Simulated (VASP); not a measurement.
# GaAs (F-43m) in VASP: further runs, part 2 of 2

VASP 6.6.1. Earlier steps stand in the parts before.

**4. Dielectric tensor, PBE+D3(BJ)**

Contents of INCAR:

```
SYSTEM = GaAs
ALGO = Normal ; EDIFF = 1E-8
ENCUT = 400 ; GGA = PE
GGA_COMPAT = .FALSE. ; ISIF = 2
ISMEAR = 0 ; IVDW = 12
LASPH = .TRUE. ; LCHARG = .FALSE.
LEPSILON = .TRUE. ; LREAL = .FALSE.
LWAVE = .FALSE. ; NELM = 120
PREC = Accurate ; SIGMA = 0.01
```

Contents of KPOINTS:

```
k-points
0
G
  8 8 8
  0 0 0
```

Contents of POSCAR:

```
GaAs
1.0
    0.0000000000      2.8268500000      2.8268500000
    2.8268500000      0.0000000000      2.8268500000
    2.8268500000      2.8268500000      0.0000000000
As Ga
1 1
Direct
    0.2500000000      0.2500000000      0.2500000000
    0.0000000000      0.0000000000      0.0000000000
```

Potentials or basis: VASP PAW PBE potentials, release 64 (As, Ga_d).

Launch:

```sh
$ cat potpaw_PBE.64/As/POTCAR potpaw_PBE.64/Ga_d/POTCAR > POTCAR
$ mpirun -np 1 vasp_std > vasp.out
```

OUTCAR:

```text
SYSTEM = GaAs
   EDIFF = 1E-8
   ENCUT = 400
   GGA = PE
   ISIF = 2
   ISMEAR = 0
   IVDW = 12
   LASPH = .TRUE.
   LEPSILON = .TRUE.
   LREAL = .FALSE.
   NELM = 120
   PREC = Accurate
 IVDW          = 12

 ion  position               nearest neighbor table
   1  0.250  0.250  0.250-   2 2.45   2 2.45   2 2.45   2 2.45
   2  0.000  0.000  0.000-   1 2.45   1 2.45   1 2.45   1 2.45

  LATTYP: Found a face centered cubic cell.
 ALAT       =     5.6537000000

  Lattice vectors:

 A1 = (   0.0000000000,   2.8268500000,   2.8268500000)
 A2 = (   2.8268500000,   0.0000000000,   2.8268500000)
 A3 = (   2.8268500000,   2.8268500000,   0.0000000000)

Analysis of symmetry for initial positions (statically):
=====================================================================
 Subroutine PRICEL returns:
 Original cell was already a primitive cell.

 Routine SETGRP: Setting up the symmetry group for a
 face centered cubic supercell.

 Subroutine GETGRP returns: Found 24 space group operations
 (whereof 24 operations were pure point group operations)
 out of a pool of 48 trial point group operations.

The static configuration has the point symmetry T_d .

Analysis of symmetry for dynamics (positions and initial velocities):
=====================================================================
 Subroutine PRICEL returns:
 Original cell was already a primitive cell.

 Routine SETGRP: Setting up the symmetry group for a
 face centered cubic supercell.

 Subroutine GETGRP returns: Found 24 space group operations
 (whereof 24 operations were pure point group operations)
 out of a pool of 48 trial point group operations.

The dynamic configuration has the point symmetry T_d .

 Subroutine INISYM returns: Found 24 space group operations
 (whereof 24 operations are pure point group operations),
 and found     1 'primitive' translations

----------------------------------------------------------------------------------------

[... 558 lines left out ...]
 HEAD OF MICROSCOPIC STATIC DIELECTRIC TENSOR (INDEPENDENT PARTICLE, excluding Hartree and local field effects)
 ------------------------------------------------------
          29.377533     0.000000     0.000000
          -0.000000    29.377533     0.000000
          -0.000000     0.000000    29.377533
 ------------------------------------------------------

 Free energy of the ion-electron system (eV)
  ---------------------------------------------------
  ---------------------------------------------------
  free energy    TOTEN  =        -3.67260541 eV

  energy without entropy =       -3.67260541

------------------------ aborting loop because EDIFF is reached ----------------------------------------

 Edisp (eV)   -0.64970

 E8    (eV) :    -0.2901
[... 7 lines left out ...]
 E8    (eV) :    -0.2901

--------------------------------------- Ionic step        3  -------------------------------------------

 Free energy of the ion-electron system (eV)
  ---------------------------------------------------
  ---------------------------------------------------
  free energy    TOTEN  =        -3.67260496 eV

  energy without entropy =       -3.67260496

------------------------ aborting loop because EDIFF is reached ----------------------------------------

 Edisp (eV)   -0.64970

 E8    (eV) :    -0.2901

 PIEZOELECTRIC TENSOR FIELD DIRECTION 3  (e Angst)
 -----------------------------------------------------------------------------
    -0.00062 -2.80770  0.00000           (  0.00000 -0.01545  0.00000)
    -2.80770 -0.00062  0.00000           ( -0.01545  0.00000  0.00000)
     0.00000  0.00000 -0.00076           (  0.00000  0.00000 -0.00000)

 PIEZOELECTRIC TENSOR FIELD DIRECTION 3  (C/m^2)
 -----------------------------------------------------------------------------
    -0.00022 -0.99569  0.00000
    -0.99569 -0.00022  0.00000
     0.00000  0.00000 -0.00027

 MACROSCOPIC STATIC DIELECTRIC TENSOR (including local field effects in DFT)
 ------------------------------------------------------
          28.973551     0.000000     0.000000
           0.000000    28.973551    -0.000000
           0.000000     0.000000    28.973551
 ------------------------------------------------------

 PIEZOELECTRIC TENSOR (including local field effects)  for field in x, y, z        (e  Angst)
          XX          YY          ZZ          XY          YZ          ZX
  --------------------------------------------------------------------------------
  x     0.00000    -0.00000     0.00000     0.00000    -2.81761     0.00000
  y    -0.00000     0.00000    -0.00000     0.00000     0.00000    -2.81761
  z    -0.00000    -0.00000     0.00000    -2.81761     0.00000     0.00000

 PIEZOELECTRIC TENSOR (including local field effects)  for field in x, y, z        (C/m^2)
          XX          YY          ZZ          XY          YZ          ZX
  --------------------------------------------------------------------------------
  x     0.00000    -0.00000     0.00000     0.00000    -0.99920     0.00000
  y    -0.00000     0.00000    -0.00000     0.00000     0.00000    -0.99920
  z    -0.00000    -0.00000     0.00000    -0.99920     0.00000     0.00000

 BORN EFFECTIVE CHARGES (including local field effects) (in |e|, cummulative output)
 ---------------------------------------------------------------------------------
 ion    1
    1    -2.28287     0.00000     0.00000
    2    -0.00000    -2.28287     0.00000
    3     0.00000     0.00000    -2.28287
 ion    2
    1     2.28287     0.00000     0.00000
    2     0.00000     2.28287     0.00000
    3    -0.00000    -0.00000     2.28287
```

OSZICAR:

```text
N       E                     dE             d eps       ncg     rms          rms(c)
DAV:   1     0.714473070634E+02    0.71447E+02   -0.82304E+03   770   0.165E+03
DAV:   2    -0.337683631287E+01   -0.74824E+02   -0.72627E+02   809   0.284E+02
DAV:   3    -0.833106685366E+01   -0.49542E+01   -0.49324E+01   929   0.668E+01
[... 12 lines left out ...]
RMM:   8    -0.367266564947E+01   -0.70034E-03    0.61885E-06  5095   0.161E-02    0.121E-03
RMM:   9    -0.367263394353E+01    0.31706E-04   -0.16947E-06  4833   0.608E-03    0.460E-04
RMM:  10    -0.367260815583E+01    0.25788E-04    0.19595E-06  4914   0.229E-03    0.983E-05
RMM:  11    -0.367260302734E+01    0.51285E-05   -0.84224E-07  4880   0.943E-04    0.346E-05
RMM:  12    -0.367260391964E+01   -0.89230E-06    0.26720E-07  4770   0.354E-04    0.151E-05
RMM:  13    -0.367260496372E+01   -0.10441E-05   -0.65207E-08  2799   0.141E-04    0.865E-06
```

It took 3 min on 1 thread of Intel Xeon Platinum 8488C (Sapphire Rapids), shared host; peak memory 0.25 GiB.

Results:

```yaml
Band_gap_on_the_k_mesh: 0.52 eV
Electronic_dielectric_tensor_diagonal: 28.97
Born_charges_mean_of_the_diagonal: As -2.28; Ga +2.28 e
Dispersion_energy_per_atom: -0.325 eV
```

Levels at points of the mesh, in eV from the valence-band top:
```tsv
k point	band 7	band 8	band 9	band 10	band 11	band 12
(0.00, 0.00, 0.00)	0.00	0.00	0.00	0.52	3.73	3.73
(0.50, 0.00, 0.00)	-6.64	-1.14	-1.14	1.00	4.63	4.63
(0.50, 0.50, 0.00)	-6.82	-2.68	-2.68	1.46	1.65	10.17
```

Electronic dielectric tensor:
```
28.97  0.00  0.00
 0.00 28.97  0.00
 0.00  0.00 28.97
```

Born effective charge tensors (e):
atom 1, As
```
-2.28  0.00  0.00
 0.00 -2.28  0.00
 0.00  0.00 -2.28
```
atom 2, Ga
```
2.28 0.00 0.00
0.00 2.28 0.00
0.00 0.00 2.28
```

Caveat: the gap is small at this level, which inflates the dielectric constant; three body term missing. PBE gaps usually lie below the measured ones, often by a third to a half.

**5. Elastic constants, LDA**

Contents of INCAR:

```
SYSTEM = GaAs
PREC     = Accurate       ! precision mode
ENCUT    = 500            ! plane-wave cutoff, eV
EDIFF    = 1E-8           ! SCF threshold, eV
ISMEAR   = 0              ! smearing method
SIGMA    = 0.01           ! smearing width, eV
LREAL    = .False.        ! projectors in reciprocal space
LASPH    = .True.         ! aspherical terms in the spheres
NELM     = 120            ! most SCF steps
ALGO     = Normal         ! electronic algorithm
ISIF     = 3              ! what is computed and relaxed
LWAVE    = .False.        ! write WAVECAR
LCHARG   = .True.         ! write CHGCAR
NBANDS   = 16             ! bands
IBRION   = 6              ! ionic algorithm
NFREE    = 2            
POTIM    = 0.015          ! step
NSW      = 1              ! ionic steps
GGA_COMPAT= .False.
```

Contents of KPOINTS:

```
Automatic mesh
0
Gamma
  6 6 6
  0 0 0
```

POSCAR is that of step 4.

Potentials or basis: VASP PAW LDA potentials, release 64 (As, Ga_d).

Launch:

```sh
$ cat potpaw_LDA.64/As/POTCAR potpaw_LDA.64/Ga_d/POTCAR > POTCAR
$ mpirun -np 1 vasp_std > vasp.out
```

OUTCAR:

```text
SYSTEM = GaAs
   PREC = Accurate
   ENCUT = 500
   EDIFF = 1E-8
   ISMEAR = 0
   LREAL = .False.
   LASPH = .True.
   NELM = 120
   ISIF = 3
   IBRION = 6
   NFREE = 2
   POTIM = 0.015
   NSW = 1

 ion  position               nearest neighbor table
   1  0.250  0.250  0.250-   2 2.45   2 2.45   2 2.45   2 2.45
   2  0.000  0.000  0.000-   1 2.45   1 2.45   1 2.45   1 2.45

[... 896 lines left out ...]
             X         Y         Z           dx          dy          dz
      1.413425  1.413425  1.413425    -0.694538    0.000000    0.000000
      0.000000  0.000000  0.000000     0.719456    0.000000    0.000000
[... 21 lines left out ...]
   6 f/i=    0.002788 THz     0.017518 2PiTHz    0.093002 cm-1     0.011531 meV
             X         Y         Z           dx          dy          dz
      1.413425  1.413425  1.413425     0.000000    0.000000    0.719456
      0.000000  0.000000  0.000000     0.000000    0.000000    0.694538

--------------------------------------------------------------------------------------------------------

 ELASTIC MODULI CONTR FROM IONIC RELAXATION (kBar)
 Direction    XX          YY          ZZ          XY          YZ          ZX
 --------------------------------------------------------------------------------
 XX          -0.0000     -0.0000     -0.0000      0.0000      0.0000     -0.0000
 YY          -0.0000     -0.0000     -0.0000      0.0000     -0.0000     -0.0000
 ZZ          -0.0000     -0.0000     -0.0000      0.0000     -0.0000     -0.0000
 XY           0.0000      0.0000      0.0000   -169.7551      0.0000      0.0000
 YZ           0.0000     -0.0000     -0.0000      0.0000   -169.7551      0.0000
 ZX          -0.0000     -0.0000     -0.0000      0.0000      0.0000   -169.7551
 --------------------------------------------------------------------------------

 TOTAL ELASTIC MODULI (kBar)
 Direction    XX          YY          ZZ          XY          YZ          ZX
 --------------------------------------------------------------------------------
 XX        1118.0668    475.1363    475.1363      0.0000     -0.0000      0.0000
 YY         475.1363   1118.0668    475.1363      0.0000     -0.0000     -0.0000
 ZZ         475.1363    475.1363   1118.0668      0.0000     -0.0000     -0.0000
 XY           0.0000      0.0000      0.0000    559.4059      0.0000      0.0000
 YZ          -0.0000     -0.0000     -0.0000      0.0000    559.4059     -0.0000
 ZX           0.0000     -0.0000     -0.0000      0.0000     -0.0000    559.4059
 --------------------------------------------------------------------------------
```

It took 3.6 min on 1 thread of Intel Xeon Platinum 8488C (Sapphire Rapids), shared host; peak memory 0.21 GiB.

Results:

- Elastic constants C11, C12, C44: 110, 46, 56 GPa
- Voigt bulk modulus: 67 GPa
- Highest phonon frequency at Γ, LO-TO splitting left out: 262 cm⁻¹

Phonon frequencies in cm⁻¹ (negative: imaginary):
| q point | frequencies |
| --- | --- |
| (0.000, 0.000, 0.000) | 0 0 0 262 262 262 |

Elastic tensor in Voigt notation (GPa, in the Cartesian axes of the cell as first typed):
```
110  46  46   0   0   0
 46 110  46   0   0   0
 46  46 110   0   0   0
  0   0   0  56   0   0
  0   0   0   0  56   0
  0   0   0   0   0  56
```

Clamped-ion elastic tensor (GPa):
```
110  46  46   0   0   0
 46 110  46   0   0   0
 46  46 110   0   0   0
  0   0   0  73   0   0
  0   0   0   0  73   0
  0   0   0   0   0  73
```

Note on the elastic constants: the cell is under a tension of 1.6 GPa (a pressure of −1.6 GPa), the mean of the first three numbers on OUTCAR's first "in kB" line. With IBRION = 6, VASP's tables follow a convention in which the nine constants of the upper-left block (C11, C12, …, C33) lack the cell's pressure, while stability, moduli and sound speeds follow from the slopes of stress against strain, which include it. So 1.6 GPa was taken from those nine, and the others, such as C44, are unchanged. That makes C11 110 GPa in place of 112, and the Voigt bulk modulus 67 GPa in place of 69. The table in the OUTCAR excerpt is as VASP printed it.

Caveat: the cell is under stress, which shifts elastic constants.
